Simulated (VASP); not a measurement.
Input of a VASP 6.6.1 run:

INCAR

```
SYSTEM = BN
PREC = Accurate
ENCUT = 600
EDIFF = 1E-7
ISMEAR = 0
SIGMA = 0.01
LREAL = .False.
LASPH = .True.
NELM = 120
ALGO = Normal
ISIF = 3
LWAVE = .False.
LCHARG = .False.
GGA = PE
IBRION = 2
NSW = 80
EDIFFG = -0.02
GGA_COMPAT = .False.
NELMIN = 4
```

The input KPOINTS:

```
Automatic mesh
0
Gamma
  12 12 4
  0 0 0
```

File POSCAR:

```
BN
1.0
    2.4982400000      0.0000000000      0.0000000000
   -1.2491200000      2.1635390000      0.0000000000
    0.0000000000      0.0000000000      6.6357000000
B N
2 2
Direct
    0.3333333333      0.6666666667      0.2500000000
    0.6666666667      0.3333333333      0.7500000000
    0.3333333333      0.6666666667      0.7500000000
    0.6666666667      0.3333333333      0.2500000000
```

Potentials or basis: VASP PAW PBE potentials, release 64 (B, N).

The run is started by

```bash
$ cat potpaw_PBE.64/B/POTCAR potpaw_PBE.64/N/POTCAR > POTCAR
$ mpirun -np 1 vasp_std > vasp.out
```

Task: Estimate the space group after relaxing (to 0.1 Å).

Result: P6_3/mmc (No. 194).

Task: Predict the band gap on the k mesh.

Result: 4.47 eV (least direct gap 4.65 eV).

Task: Predict the relaxed volume.

Result: 10.47 Å³/atom.

The path:
| step | energy change (eV) | largest force (eV/Å) | pressure (GPa) | volume (Å³) |
| --- | --- | --- | --- | --- |
| 1 | 0.0000 | 0.0000 | 4.98 | 35.87 |
| 2 | 0.0153 | 0.0000 | -6.39 | 37.33 |
| 3 | -0.0092 | 0.0000 | 0.44 | 36.41 |
| 4 | -0.0131 | 0.0000 | 0.40 | 36.66 |
| 5 | -0.0231 | 0.0000 | 0.30 | 37.41 |
| 6 | -0.0368 | 0.0000 | 0.20 | 38.90 |
| 7 | -0.0463 | 0.0000 | 0.10 | 41.89 |

Caveat: the volume moved by over 15 % at a fixed basis, so the end points are rough; this functional lacks dispersion, which binds layers or chains, so the pressure and a relaxed spacing across them are unreliable. A k mesh can miss the band edges.

The PBE cell relaxation behind this (4 atoms in its input) took 3 min of wall time on one MPI rank of Intel Xeon 8481C. The host was shared, so the time is rough.
